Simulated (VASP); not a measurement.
A run of VASP 6.6.1:

Contents of INCAR:

```
  PREC = Accurate
  ENCUT = 520
  EDIFF = 1E-7
  ISMEAR = 0
  SIGMA = 0.01
  LREAL = Auto
  LASPH = True
  NELM = 100
  ALGO = Normal
  ISIF = 2
  LWAVE = False
  LCHARG = False
  GGA = PE
  IBRION = 2
  NSW = 100
  EDIFFG = -0.03
  NELECT = 638.0
  LUSENCCL = False
```

KPOINTS

```
Automatic mesh
0
Gamma
  1 1 1
  0.25 0.25 0.25
```

Contents of POSCAR:

```
Ga35N35F
1.0
    9.6558640400      0.0000000000      0.0000000000
   -4.8279320200      8.3622235500      0.0000000000
    0.0000000000      0.0000000000     10.4870679900
Ga N F
35 35 1
Direct
    0.2222222200      0.1111111100      0.2495684300
    0.1111111100      0.2222222200      0.4995684300
    0.2222222200      0.1111111100      0.7495684300
    0.1111111100      0.2222222200      0.9995684300
    0.2222222200      0.4444444400      0.2495684300
    0.1111111100      0.5555555600      0.4995684300
    0.2222222200      0.4444444400      0.7495684300
    0.1111111100      0.5555555600      0.9995684300
    0.2222222200      0.7777777800      0.2495684300
    0.1111111100      0.8888888900      0.4995684300
    0.2222222200      0.7777777800      0.7495684300
    0.1111111100      0.8888888900      0.9995684300
    0.5555555600      0.1111111100      0.2495684300
    0.4444444400      0.2222222200      0.4995684300
    0.5555555600      0.1111111100      0.7495684300
    0.4444444400      0.2222222200      0.9995684300
    0.5555555600      0.4444444400      0.2495684300
    0.5555555600      0.4444444400      0.7495684300
    0.4444444400      0.5555555600      0.9995684300
    0.5555555600      0.7777777800      0.2495684300
    0.4444444400      0.8888888900      0.4995684300
    0.5555555600      0.7777777800      0.7495684300
    0.4444444400      0.8888888900      0.9995684300
    0.8888888900      0.1111111100      0.2495684300
    0.7777777800      0.2222222200      0.4995684300
    0.8888888900      0.1111111100      0.7495684300
    0.7777777800      0.2222222200      0.9995684300
    0.8888888900      0.4444444400      0.2495684300
    0.7777777800      0.5555555600      0.4995684300
    0.8888888900      0.4444444400      0.7495684300
    0.7777777800      0.5555555600      0.9995684300
    0.8888888900      0.7777777800      0.2495684300
    0.7777777800      0.8888888900      0.4995684300
    0.8888888900      0.7777777800      0.7495684300
    0.7777777800      0.8888888900      0.9995684300
    0.2222222200      0.1111111100      0.4379315700
    0.1111111100      0.2222222200      0.1879315700
    0.2222222200      0.1111111100      0.9379315700
    0.1111111100      0.2222222200      0.6879315700
    0.1111111100      0.5555555600      0.1879315700
    0.2222222200      0.4444444400      0.9379315700
    0.1111111100      0.5555555600      0.6879315700
    0.2222222200      0.7777777800      0.4379315700
    0.1111111100      0.8888888900      0.1879315700
    0.2222222200      0.7777777800      0.9379315700
    0.1111111100      0.8888888900      0.6879315700
    0.5555555600      0.1111111100      0.4379315700
    0.4444444400      0.2222222200      0.1879315700
    0.5555555600      0.1111111100      0.9379315700
    0.4444444400      0.2222222200      0.6879315700
    0.5555555600      0.4444444400      0.4379315700
    0.4444444400      0.5555555600      0.1879315700
    0.5555555600      0.4444444400      0.9379315700
    0.4444444400      0.5555555600      0.6879315700
    0.5555555600      0.7777777800      0.4379315700
    0.4444444400      0.8888888900      0.1879315700
    0.5555555600      0.7777777800      0.9379315700
    0.4444444400      0.8888888900      0.6879315700
    0.8888888900      0.1111111100      0.4379315700
    0.7777777800      0.2222222200      0.1879315700
    0.8888888900      0.1111111100      0.9379315700
    0.7777777800      0.2222222200      0.6879315700
    0.8888888900      0.4444444400      0.4379315700
    0.7777777800      0.5555555600      0.1879315700
    0.8888888900      0.4444444400      0.9379315700
    0.7777777800      0.5555555600      0.6879315700
    0.8888888900      0.7777777800      0.4379315700
    0.7777777800      0.8888888900      0.1879315700
    0.8888888900      0.7777777800      0.9379315700
    0.7777777800      0.8888888900      0.6879315700
    0.2222222200      0.4444444400      0.4379315700
```

Potentials or basis: VASP PAW PBE potentials, release 64 (Ga_d, N, F).

Launch:

```console
$ cat potpaw_PBE.64/Ga_d/POTCAR potpaw_PBE.64/N/POTCAR potpaw_PBE.64/F/POTCAR > POTCAR
$ mpirun -np 1 vasp_std > vasp.out
```

Hardware: 1 × NVIDIA H100 80GB with 1 thread of AMD EPYC 7R13 Processor (Zen 3), on a shared host.

Question: Estimate the wall time of this run.

Answer: Wall time 49 min on 1 × NVIDIA H100 80GB with 1 thread of AMD EPYC 7R13 Processor (Zen 3) (shared host), peak memory 2.1 GiB. Counts: scf iterations 222, k points 3, ion steps 18.
